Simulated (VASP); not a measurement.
Write the native input for VASP 6.6.1 that does the following.

| Quantity | Value |
| --- | --- |
| Task | single point |
| Functional | PBEsol |
| Potentials or basis | VASP PAW PBE potentials, release 64 (Sn_d, Te) |
| Cutoff | 500 eV |
| k mesh | 4 × 4 × 4 |
| Occupations | fermi-dirac, width 0.01 eV |
| Spin | no spin polarisation |
| Dipole correction | no |
| Further INCAR settings | ALGO = Normal; EDIFF = 1e-06; NBANDS = 24 |

The structure of SnTe3 lies in POSCAR:

```
SnTe3
1.0
    5.7140163644      0.0000000000      0.0000000000
    0.0000000000      5.7140163644      0.0000000000
    0.0000000000      0.0000000000      5.7140163644
Sn Te
1 3
Direct
    0.0000000000      0.0000000000      0.0000000000
    0.5000000000      0.0000000000      0.0000000000
    0.0000000000      0.0000000000      0.5000000000
    0.0000000000      0.5000000000      0.0000000000
```

One way to write it, as run:

INCAR

```
SYSTEM = SnTe3
PREC = Accurate
ENCUT = 500
EDIFF = 1E-6
ISMEAR = -1
SIGMA = 0.01
LREAL = .False.
LASPH = .True.
NELM = 120
ALGO = Normal
ISIF = 2
LWAVE = .False.
LCHARG = .True.
GGA = PS
LELF = .True.
LVHAR = .True.
NBANDS = 24
GGA_COMPAT = .False.
```

KPOINTS

```
regular mesh
0
Gamma
  4 4 4
  0 0 0
```

Potentials or basis: VASP PAW PBE potentials, release 64 (Sn_d, Te).

The run is started by

```bash
$ cat potpaw_PBE.64/Sn_d/POTCAR potpaw_PBE.64/Te/POTCAR > POTCAR
$ mpirun -np 1 vasp_std > vasp.out
```

Results of the run:

```json
{
 "Pressure": "0.0 GPa",
 "Band gap on the k mesh": "zero (bands 16 and 17 overlap by 1.03 eV)"
}
```

Caveat: the PAW data sets were made with another functional, which shifts forces and pressure a little; spin-orbit coupling is left out, which moves the levels of the heavy elements.

Run time: 40 s on 1 thread of Intel Xeon 8481C, on a shared host, peak memory 0.26 GiB.
